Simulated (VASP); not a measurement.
# MoS2 (P6_3/mmc) in VASP: notebook

Aim: see how the results for MoS2 move with the level of theory and the settings. Levels: PBE+D3(BJ), r2SCAN+rVV10, r2SCAN. Tasks: single point.

Program: VASP 6.6.1. These are calculated values, not measurements. Logs are shortened: lines on timing, memory, paths and dates and some standing lists are left out, and cuts for length are marked.

### 1 The cell of the first run

The structure is hexagonal, space group P6_3/mmc (No. 194). Conventional cell: a = 3.149 Å, b = 3.149 Å, c = 12.089 Å, α = 90.00°, β = 90.00°, γ = 120.00°. Mo (site symmetry -6m2) has 6 S at 2.40 Å and 6 Mo at 3.15 Å within 3.2 Å. Within 3.2 Å of S (site symmetry 3m) lie 3 Mo at 2.40 Å and 7 S at 3.13 to 3.15 Å.

### 2 Single point, PBE+D3(BJ)

File INCAR:

```
SYSTEM = MoS2
ALGO     = Normal         ! electronic algorithm
EDIFF    = 1E-6           ! SCF threshold, eV
ENCUT    = 520            ! plane-wave cutoff, eV
GGA      = PE             ! functional
ISIF     = 2              ! what is computed and relaxed
ISMEAR   = -1             ! smearing method
IVDW     = 12             ! dispersion correction
LASPH    = .True.         ! aspherical terms in the spheres
LCHARG   = .True.         ! write CHGCAR
LELF     = .True.         ! ELF
LREAL    = .False.        ! projectors in reciprocal space
LVHAR    = .True.       
LWAVE    = .False.        ! write WAVECAR
NBANDS   = 35             ! bands
NELM     = 100            ! most SCF steps
PREC     = Accurate       ! precision mode
SIGMA    = 0.02           ! smearing width, eV
```

File KPOINTS:

```
k-points
0
Gamma
  12 12 2
  0 0 0
```

File POSCAR:

```
MoS2
1.0
    3.1491490823      0.0000000000      0.0000000000
   -1.5745745412      2.7272431056      0.0000000000
    0.0000000000      0.0000000000     12.0886640261
Mo S
2 4
Direct
    0.3333333333      0.6666666667      0.2500000000
    0.6666666667      0.3333333333      0.7500000000
    0.6666666667      0.3333333333      0.3795281458
    0.6666666667      0.3333333333      0.1204718542
    0.3333333333      0.6666666667      0.8795281458
    0.3333333333      0.6666666667      0.6204718542
```

Potentials or basis: VASP PAW PBE potentials, release 64 (Mo_sv, S).

Started as:

```console
$ cat potpaw_PBE.64/Mo_sv/POTCAR potpaw_PBE.64/S/POTCAR > POTCAR
$ mpirun -np 1 vasp_std > vasp.out
```

OUTCAR:

```text
SYSTEM = MoS2
   EDIFF = 1E-6
   ENCUT = 520
   GGA = PE
   ISIF = 2
   ISMEAR = -1
   IVDW = 12
   LASPH = .True.
   LREAL = .False.
   NELM = 100
   PREC = Accurate
 IVDW          = 12

 ion  position               nearest neighbor table
   1  0.333  0.667  0.250-   3 2.40   4 2.40   3 2.40   4 2.40   3 2.40   4 2.40
   2  0.667  0.333  0.750-   5 2.40   6 2.40   5 2.40   6 2.40   5 2.40   6 2.40
   3  0.667  0.333  0.380-   1 2.40   1 2.40   1 2.40
   4  0.667  0.333  0.120-   1 2.40   1 2.40   1 2.40
   5  0.333  0.667  0.880-   2 2.40   2 2.40   2 2.40
   6  0.333  0.667  0.620-   2 2.40   2 2.40   2 2.40

  LATTYP: Found a hexagonal cell.
 ALAT       =     3.1491490823
 C/A-ratio  =     3.8387080796

  Lattice vectors:

 A1 = (   3.1491490823,   0.0000000000,   0.0000000000)
 A2 = (  -1.5745745412,   2.7272431056,   0.0000000000)
 A3 = (   0.0000000000,   0.0000000000,  12.0886640261)

Analysis of symmetry for initial positions (statically):
=====================================================================
 Subroutine PRICEL returns:
 Original cell was already a primitive cell.

 Routine SETGRP: Setting up the symmetry group for a
 hexagonal supercell.

 Subroutine GETGRP returns: Found 24 space group operations
 (whereof 12 operations were pure point group operations)
 out of a pool of 24 trial point group operations.

The static configuration has the point symmetry D_3d.
 The point group associated with its full space group is D_6h.

Analysis of symmetry for dynamics (positions and initial velocities):
=====================================================================
 Subroutine PRICEL returns:
 Original cell was already a primitive cell.

 Routine SETGRP: Setting up the symmetry group for a
 hexagonal supercell.

 Subroutine GETGRP returns: Found 24 space group operations
 (whereof 12 operations were pure point group operations)
 out of a pool of 24 trial point group operations.

The dynamic configuration has the point symmetry D_3d.
 The point group associated with its full space group is D_6h.

 Subroutine INISYM returns: Found 24 space group operations
 (whereof 12 operations are pure point group operations),
 and found     1 'primitive' translations

----------------------------------------------------------------------------------------

                                     Primitive cell

  volume of cell :     103.8234

  direct lattice vectors                    reciprocal lattice vectors
     3.149149082  0.000000000  0.000000000     0.317546097  0.183335325  0.000000000
    -1.574574541  2.727243106  0.000000000     0.000000000  0.366670649  0.000000000
     0.000000000  0.000000000 12.088664026     0.000000000  0.000000000  0.082722127

  length of vectors
     3.149149082  3.149149082 12.088664026     0.366670649  0.366670649  0.082722127

  position of ions in fractional coordinates (direct lattice)
     0.333333333  0.666666667  0.250000000
     0.666666667  0.333333333  0.750000000
     0.666666667  0.333333333  0.379528146
     0.666666667  0.333333333  0.120471854
     0.333333333  0.666666667  0.879528146
     0.333333333  0.666666667  0.620471854

  ion indices of the primitive-cell ions
   primitive index   ion index
                 1           1
                 2           2
                 3           3
                 4           4
                 5           5
                 6           6

----------------------------------------------------------------------------------------

 KPOINTS: k-points

Automatic generation of k-mesh.
 Grid dimensions read from file:
 generate k-points for:   12   12    2

 Generating k-lattice:

  Cartesian coordinates                     Fractional coordinates (reciprocal lattice)
     0.026462175  0.015277944  0.000000000     0.083333333  0.000000000  0.000000000
     0.000000000  0.030555887  0.000000000     0.000000000  0.083333333  0.000000000
     0.000000000  0.000000000  0.041361063     0.000000000  0.000000000  0.500000000

  Length of vectors
     0.030555887  0.030555887  0.041361063

  Shift w.r.t. Gamma in fractional coordinates (k-lattice)
     0.000000000  0.000000000  0.000000000

 Subroutine IBZKPT returns following result:
 ===========================================

 Found     38 irreducible k-points:

 Following reciprocal coordinates:
            Coordinates               Weight
  0.000000  0.000000  0.000000      1.000000
  0.083333 -0.000000  0.000000      6.000000
  0.166667  0.000000  0.000000      6.000000
  0.250000  0.000000  0.000000      6.000000
  0.333333  0.000000  0.000000      6.000000
  0.416667  0.000000  0.000000      6.000000
[... 16 lines left out ...]
  0.250000  0.000000  0.500000      6.000000
  0.333333  0.000000  0.500000      6.000000
 [... further k-points ...]
   k-points           NKPTS =     38   k-points in BZ     NKDIM =     38   number of bands    NBANDS=     35
   number of dos      NEDOS =    301   number of ions     NIONS =      6
   total plane-waves  NPLWV =  51840
   dimension x,y,z NGX =    24 NGY =   24 NGZ =   90
   dimension x,y,z NGXF=    48 NGYF=   48 NGZF=  180
   ions per type =               2   4
   NGX,Y,Z   is equivalent  to a cutoff of  12.67, 12.67, 12.38 a.u.
   NGXF,Y,Z  is equivalent  to a cutoff of  25.34, 25.34, 24.75 a.u.
 SYSTEM =  MoS2
   PREC   = accura    normal or accurate (medium, high low for compatibility)
   ISTART =      0    job   : 0-new  1-cont  2-samecut
   ICHARG =      2    charge: 1-file 2-atom 10-const
   ISPIN  =      1    spin polarized calculation?
   LNONCOLLINEAR =      F non collinear calculations
   LSORBIT =      F    spin-orbit coupling
   LASPH  =      T    aspherical Exc in radial PAW
   ENCUT  =  520.0 eV  38.22 Ry    6.18 a.u.   5.86  5.86 22.48*2*pi/ulx,y,z
   NELM   =    100;   NELMIN=  2; NELMDL= -5     # of ELM steps
   EDIFF  = 0.1E-05   stopping-criterion for ELM
   LREAL  =      F    real-space projection
   EDIFFG = 0.1E-04   stopping-criterion for IOM
   NSW    =      0    number of steps for IOM
   IBRION =     -1    ionic relax: 0-MD 1-quasi-New 2-CG
   NFREE  =      0    steps in history (QN), initial steepest desc. (CG)
   ISIF   =      2    stress and relaxation
   ISYM   =      2    0-nonsym 1-usesym 2-fastsym
   POTIM  = 0.5000    time-step for ionic-motion
   TEBEG  =    0.0;   TEEND  =   0.0 temperature during run
   PSTRESS=    0.0 pullay stress
   NELECT =      52.0000    total number of electrons
   NUPDOWN=      -1.0000    fix difference up-down
   EMIN   =  10.00;   EMAX   =-10.00  energy-range for DOS
   EFERMI =   0.00;   METHOD = LEGACY
   ISMEAR =    -1;   SIGMA  =   0.02  broadening in eV -4-tet -1-fermi 0-gaus
   EFERMI_NEDOS =   21; number of points for ismear=-14 and -15
   IALGO  =     38    algorithm
   IMIX   =      4    mixing-type and parameters
     AMIX     =   0.40;   BMIX     =  1.00
     AMIX_MAG =   1.60;   BMIX_MAG =  1.00
  volume/ion in A,a.u.               =      17.30       116.77
  Fermi-wavevector in a.u.,A,eV,Ry     =   1.300102  2.456837 22.997461  1.690266
  Thomas-Fermi vector in A             =   2.431323
   LORBIT       =      0    0 simple, 1 ext, 2 COOP (PROOUT), +10 PAW based schemes
   GGA     = PE    functional components
   LHFCALC =     F    Hartree Fock is set to
   AEXX    =    0.0000 exact exchange contribution
   IVDW    =    12    specifies the selected vdW correction
   LEPSILON=     F    determine dielectric tensor
   LRPA    =     F    only Hartree local field effects (RPA)
 non-spin polarized calculation
  energy-cutoff  :      520.00
  volume of cell :      103.82
 maximum number of plane-waves:      2820
 NGX is ok and might be reduce to    24

 number of electron      52.0000003 magnetization

 Free energy of the ion-electron system (eV)
  ---------------------------------------------------
  ext. energy  EPLUGINS =         0.00000000
  ---------------------------------------------------
  free energy    TOTEN  =       -43.54447440 eV

  energy without entropy =      -43.54447440  energy(sigma->0) =      -43.54447440

 E-fermi :   8.3467     XC(G=0): -11.0161

 val. band max:        7.9500960026   @ k =   0.0000   0.0000   0.0000
 cond. band min:       8.7495934097   @ k =   0.1667   0.1667   0.0000
 fundamental gap:      0.7994974071
 Fermi energy:         8.3466615692

 k-point     1 :       0.0000    0.0000    0.0000
  band No.  band energies     occupation
      1     -53.5879      2.00000
      2     -53.5879      2.00000
      3     -27.7518      2.00000
      4     -27.7517      2.00000
      5     -27.5101      2.00000
      6     -27.5101      2.00000
[... 27 lines left out ...]
     34      10.4047      0.00000
     35      13.5899      0.00000

 k-point     2 :       0.0833   -0.0000    0.0000
  band No.  band energies     occupation
      1     -53.5850      2.00000
      2     -53.5850      2.00000
      3     -27.7462      2.00000
      4     -27.7461      2.00000
      5     -27.5387      2.00000
      6     -27.5386      2.00000
[... 27 lines left out ...]
     34      10.2989      0.00000
     35      14.0894      0.00000

 k-point     3 :       0.1667    0.0000    0.0000
  band No.  band energies     occupation
      1     -53.5772      2.00000
      2     -53.5772      2.00000
      3     -27.7308      2.00000
      4     -27.7307      2.00000
      5     -27.6159      2.00000
      6     -27.6159      2.00000
[... 27 lines left out ...]
     34      10.7497      0.00000
     35      15.1592      0.00000
[... 723 lines left out ...]
 k-point    23 :       0.2500    0.0000    0.5000
  band No.  band energies     occupation
      1     -53.5664      2.00000
      2     -53.5664      2.00000
      3     -27.7200      2.00000
      4     -27.7200      2.00000
      5     -27.7098      2.00000
      6     -27.7098      2.00000
[... 27 lines left out ...]
     34      11.1005      0.00000
     35      15.3167      0.00000

 k-point    24 :       0.3333    0.0000    0.5000
  band No.  band energies     occupation
      1     -53.5556      2.00000
      2     -53.5556      2.00000
      3     -27.8224      2.00000
      4     -27.8224      2.00000
      5     -27.6887      2.00000
      6     -27.6887      2.00000
[... 27 lines left out ...]
     34      11.3965      0.00000
     35      14.5810      0.00000

 [... further k-points ...]

------------------------ aborting loop because EDIFF is reached ----------------------------------------

 Edisp (eV)   -2.62568

 E8    (eV) :    -1.0587

  FORCE on cell =-STRESS in cart. coord.  units (eV):
  Direction    XX          YY          ZZ          XY          YZ          ZX
  --------------------------------------------------------------------------------------
  -------------------------------------------------------------------------------------
  Total      -0.07110    -0.07110    -0.11052     0.00000     0.00000    -0.00000
  in kB      -1.09721    -1.09721    -1.70557     0.00000     0.00000    -0.00000
  external pressure =       -1.30 kB  Pullay stress =        0.00 kB

 VOLUME and BASIS-vectors are now :
 -----------------------------------------------------------------------------
  energy-cutoff  :      520.00
  volume of cell :      103.82
      direct lattice vectors                 reciprocal lattice vectors
     3.149149082  0.000000000  0.000000000     0.317546097  0.183335325  0.000000000
    -1.574574541  2.727243106  0.000000000     0.000000000  0.366670649  0.000000000
     0.000000000  0.000000000 12.088664026     0.000000000  0.000000000  0.082722127

 POSITION                                       TOTAL-FORCE (eV/Angst)
 -----------------------------------------------------------------------------------
     -0.00000      1.81816      3.02217         0.000000      0.000000      0.000000
      1.57457      0.90908      9.06650        -0.000000      0.000000      0.000000
      1.57457      0.90908      4.58799        -0.000000     -0.000000     -0.012656
      1.57457      0.90908      1.45634        -0.000000      0.000000      0.012656
     -0.00000      1.81816     10.63232        -0.000000      0.000000     -0.012656
     -0.00000      1.81816      7.50068        -0.000000      0.000000      0.012656
 -----------------------------------------------------------------------------------
    total drift:                               -0.000000      0.000000     -0.000000

  FREE ENERGIE OF THE ION-ELECTRON SYSTEM (eV)
  ---------------------------------------------------
  free  energy   TOTEN  =       -46.1701560708 eV

  energy  without entropy=      -46.1701560708  energy(sigma->0) =      -46.17015607
```

Wall time 72 s (1 thread of Intel Xeon 6975P-C (Granite Rapids), shared host); peak memory 0.28 GiB.

Results:

```yaml
Free_energy: -46.1702 eV
Pressure: -0.1 GPa
Largest_force: 0.013 eV/Å
Band_gap_on_the_k_mesh: 0.80 eV (least direct gap 1.71 eV)
Dispersion_energy_per_atom: -0.438 eV
```

Forces in eV/Å, atoms in the order of the input:
```
Mo   0.000  0.000  0.000
Mo   0.000  0.000  0.000
S    0.000  0.000 -0.013
S    0.000  0.000  0.013
S    0.000  0.000 -0.013
S    0.000  0.000  0.013
```

A k mesh can miss the band edges.

(Part 1 of 2 ends here.)
